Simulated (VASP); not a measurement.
Input of a VASP 6.6.1 run:

The input INCAR:

```
PREC = Accurate
ENCUT = 520
EDIFF = 1E-6
ISMEAR = 0
SIGMA = 0.1
LREAL = False
LASPH = True
NELM = 100
ALGO = Normal
ISIF = 2
LWAVE = False
LCHARG = False
GGA = PE
NBANDS = 34
```

The input KPOINTS:

```
Automatic mesh
0
Gamma
  4 4 4
```

POSCAR

```
Hf3As4
1.0
    6.1603273700      0.0000000000      0.0000000000
    0.0000000000      6.1603273700      0.0000000000
    0.0000000000      0.0000000000      6.1603273700
Hf As
3 4
Direct
    0.0000000000      0.0000000000      0.5000000000
    0.0000000000      0.5000000000      0.0000000000
    0.5000000000      0.0000000000      0.0000000000
    0.2500000000      0.2500000000      0.2500000000
    0.2500000000      0.7500000000      0.7500000000
    0.7500000000      0.2500000000      0.7500000000
    0.7500000000      0.7500000000      0.2500000000
```

Potentials or basis: VASP PAW PBE potentials, release 64 (Hf_pv, As).

Run with:

```console
$ cat potpaw_PBE.64/Hf_pv/POTCAR potpaw_PBE.64/As/POTCAR > POTCAR
$ mpirun -np 1 vasp_std > vasp.out
```

(1) What does it give for the pressure?

(2) Predict the band gap on the k mesh.

## Answers

(1) -5.1 GPa.

(2) 0.80 eV (least direct gap 0.94 eV).

Caveat: the cell differs from its parent crystal (atoms taken out); the cell stands under tension; semilocal functionals underestimate gaps, and a narrow one can read as zero; spin-orbit coupling is left out, which moves the levels of the heavy elements.

The PBE single point behind this (7 atoms in its input) took 58 s of wall time on one MPI rank of AMD EPYC 9R45 (Zen 5). The host was shared with other jobs.
